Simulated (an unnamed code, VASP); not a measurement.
This is a calculation of Cu2O for the unnamed code.

Contents of input.yaml:

```yaml
crystal:
  lattice:
    - [4.1730368231, 0.0, 0.0]
    - [0.0, 4.1730368231, 0.0]
    - [0.0, 0.0, 4.1730368231]
  atoms:
    - { symbol: Cu, position: [0.75, 0.25, 0.75] }
    - { symbol: Cu, position: [0.75, 0.75, 0.25] }
    - { symbol: Cu, position: [0.25, 0.75, 0.75] }
    - { symbol: Cu, position: [0.25, 0.25, 0.25] }
    - { symbol: O, position: [0.5, 0.5, 0.5] }
    - { symbol: O, position: [0.0, 0.0, 0.0] }
hamiltonian:
  xc: r2scan
  pseudopotentials: { kind: paw }
  dispersion: d4
kpoints:
  mp_grid: { grid: [6, 6, 6] }
scf:
  occupations: { method: fermi_dirac, width: 0.05 }
output:
  forces: true
  stress: true
  eigenvalues: true
```

Potentials or basis: unnamed-code PAW.

The run is started by

```console
$ dft run input.yaml --threads 2 --pin off --max-ram 5120MiB --backend cpu --events-out ev --progress --plain --runs-dir out
```

Problem. Set up the same calculation for VASP 6.6.1. Potentials there: VASP PAW PBE potentials, release 64 (Cu_sv_GW, O).

Solution. As run (the cutoff follows the program's own potentials):

POSCAR

```
Cu2O
1.0
    4.1730368231      0.0000000000      0.0000000000
    0.0000000000      4.1730368231      0.0000000000
    0.0000000000      0.0000000000      4.1730368231
Cu O
4 2
Direct
    0.7500000000      0.2500000000      0.7500000000
    0.7500000000      0.7500000000      0.2500000000
    0.2500000000      0.7500000000      0.7500000000
    0.2500000000      0.2500000000      0.2500000000
    0.5000000000      0.5000000000      0.5000000000
    0.0000000000      0.0000000000      0.0000000000
```

INCAR.step1

```
ALGO = Normal ; EDIFF = 1E-5
ENCUT = 900 ; GGA = PE
GGA_COMPAT = False ; ISMEAR = -1
LASPH = True ; LCHARG = False
LREAL = False ; LWAVE = True
NBANDS = 53 ; NELM = 120
PREC = Accurate ; SIGMA = 0.05
```

The input INCAR.step2:

```
ALGO = Normal ; EDIFF = 1E-6
ENCUT = 900 ; GGA_COMPAT = False
ISIF = 2 ; ISMEAR = -1
ISTART = 1 ; IVDW = 13
LASPH = True ; LCHARG = False
LMIXTAU = True ; LREAL = False
LWAVE = False ; METAGGA = R2SCAN
NBANDS = 53 ; NELM = 120
PREC = Accurate ; SIGMA = 0.05
VDW_A1 = 0.51559235 ; VDW_A2 = 5.77342911
VDW_S6 = 1.0 ; VDW_S8 = 0.6018749
```

File KPOINTS:

```
k-points
0
Gamma
  6 6 6
```

Potentials or basis: VASP PAW PBE potentials, release 64 (Cu_sv_GW, O).

Command:

```sh
$ cat potpaw_PBE.64/Cu_sv_GW/POTCAR potpaw_PBE.64/O/POTCAR > POTCAR
$ cp INCAR.step1 INCAR
$ mpirun -np 1 vasp_std > vasp.out
$ cp INCAR.step2 INCAR
$ mpirun -np 1 vasp_std > vasp.out
```

Both were run:

|  | VASP | unnamed code | unnamed code less VASP |
| --- | --- | --- | --- |
| gap on the k mesh at the Fermi level (eV) | 0.92 | 0.92 | -0.003 |
| least direct gap on the mesh (eV) | 0.92 | 0.92 | -0.003 |
| pressure (GPa) | 5.8 | 6.0 | +0.21 |

VASP's potentials were made for PBE, not for r2SCAN.

Run times:

- unnamed code: 6 s of wall time on 2 threads of an Arm Neoverse V1, started by `dft run input.yaml --threads 2 --pin off --max-ram 5120MiB --backend cpu --events-out ev --progress --plain --runs-dir out`.

Each time is that of a single run on a shared host, so it is rough. A time includes anything else that the run computed. The unnamed code was a development build.
